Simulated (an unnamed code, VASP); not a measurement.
**KF in VASP and in the unnamed code**

```xyz
2
Lattice="0.0000 2.6856 2.6856 2.6856 0.0000 2.6856 2.6856 2.6856 0.0000" Properties=species:S:1:pos:R:3 pbc="T T T"
K     0.0000    0.0000    0.0000
F     2.6856    2.6856    2.6856
```

Change from the starting cell: hydrostatic strain +1.0%.

Alike in both runs: task single point; functional HSE06; k mesh 6 × 6 × 6; no spin polarisation.

```csv
,VASP,unnamed code
version,VASP 6.6.1,unnamed code
potentials or method,"VASP PAW PBE potentials, release 64 (K_sv, F)","plane waves, PAW"
plane-wave cutoff (eV),520,420
occupations,"gaussian, width 0.01 eV",fixed
valence electrons in the cell,16,16
```

|  | VASP | unnamed code | unnamed code less VASP |
| --- | --- | --- | --- |
| gap on the k mesh at the Fermi level (eV) | 8.08 | 8.09 | +0.019 |
| pressure (GPa) | 0.1 | 0.0 | -0.09 |

The unnamed code's warnings: stress exchange threshold loose, stress scf threshold loose.
